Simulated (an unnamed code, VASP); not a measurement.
MgZn2TeS2: VASP beside the unnamed code

File INCAR:

```
SYSTEM = MgZn2TeS2
  PREC = Accurate
  ENCUT = 600
  EDIFF = 1E-6
  ISMEAR = 0
  SIGMA = 0.1
  LREAL = .False.
  LASPH = .True.
  NELM = 120
  ALGO = Normal
  ISIF = 2
  LWAVE = .False.
  LCHARG = .False.
  GGA = PE
  NBANDS = 31
  GGA_COMPAT = .False.
```

Contents of KPOINTS:

```
Automatic mesh
0
Gamma
  8 8 8
  0 0 0
```

Contents of POSCAR:

```
MgZn2TeS2
1.0
    5.2993067775      0.0000000000      0.0000000000
    0.0000000000      5.2993067775      0.0000000000
    0.0000000000      0.0000000000      5.3958693864
Mg Zn Te S
1 2 1 2
Direct
    0.0000000000      0.0000000000      0.5000000000
    0.5000000000      0.5000000000      0.7422384607
    0.5000000000      0.5000000000      0.2577615393
    0.0000000000      0.0000000000      0.0000000000
    0.5000000000      0.0000000000      0.0000000000
    0.0000000000      0.5000000000      0.0000000000
```

Input for the unnamed code:

```yaml
crystal:
  lattice:
    - [5.2993067775, 0.0, 0.0]
    - [0.0, 5.2993067775, 0.0]
    - [0.0, 0.0, 5.3958693864]
  atoms:
    - { symbol: Mg, position: [0.0, 0.0, 0.5] }
    - { symbol: Zn, position: [0.5, 0.5, 0.7422384607] }
    - { symbol: Zn, position: [0.5, 0.5, 0.2577615393] }
    - { symbol: Te, position: [0.0, 0.0, 0.0] }
    - { symbol: S, position: [0.5, 0.0, 0.0] }
    - { symbol: S, position: [0.0, 0.5, 0.0] }
basis:
  ecutwfc: 420
kpoints:
  mp_grid: { grid: [8, 8, 8] }
  band_path:
    path:
      - [[0.0, 0.0, 0.0], [0.0, 0.5, 0.0], [0.5, 0.5, 0.0], [0.0, 0.0, 0.0], [0.0, 0.0, 0.5], [0.0, 0.5, 0.5], [0.5, 0.5, 0.5], [0.0, 0.0, 0.5]]
      - [[0.0, 0.5, 0.0], [0.0, 0.5, 0.5]]
      - [[0.5, 0.5, 0.0], [0.5, 0.5, 0.5]]
    npoints: 14
hamiltonian:
  xc: pbe
scf:
  occupations: { method: gaussian, width: 0.1 }
  n_extra_bands: 15
output:
  forces: true
  stress: true
  eigenvalues: true
  populations: true
  dos: { projected: true, de: 0.02, nscf_kmesh: { grid: [10, 10, 10] } }
  bader: true
  write_density: true
  write_potential: true
  elf: true
  volumetric_format: npy
```

Alike in both runs: task single point; functional PBE; k mesh 8 × 8 × 8; occupations gaussian, width 0.1 eV; no spin polarisation.

```csv
,VASP,unnamed code
version,VASP 6.6.1,unnamed code
potentials or method,"VASP PAW PBE potentials, release 64 (Mg, Zn, Te, S)","scalar-relativistic, plane waves, PAW"
plane-wave cutoff (eV),600,420
valence electrons in the cell,44,62
```

The unnamed code gave:

- gap on the k mesh at the Fermi level (eV): none
- pressure (GPa): 0.0
- traceless stress, the component that is largest in VASP (GPa): -0.01

Task: Estimate VASP's values.

Result: gap on the k mesh at the Fermi level (eV): none; pressure (GPa): 0.0; traceless stress, the component that is largest in VASP (GPa): 0.07.

A gap of «none» marks a metal or a gap that the smearing closes. VASP's potentials hold 44 valence electrons a cell and the unnamed code's 62, so a difference there can come from the potentials and not from the codes.

Neither program's run includes spin-orbit coupling.

Time and hardware:

|  | VASP | unnamed code |
| --- | --- | --- |
| wall time | not given | 118 s |
| run on | 1 core | 1 thread |
| processor | virtual AMD Turin | Arm Neoverse V2 |
| launch command | `mpirun -np 1 vasp_std > vasp.out` | `dft run input.yaml --threads 1 --pin off --max-ram 2560MiB --backend cpu --events-out ev --progress --plain --runs-dir out` |

Each run was timed once on a host shared with other jobs, which can slow it. A run may also have computed things that aren't shown. The unnamed code was a development build. These times show the scale of the cost.
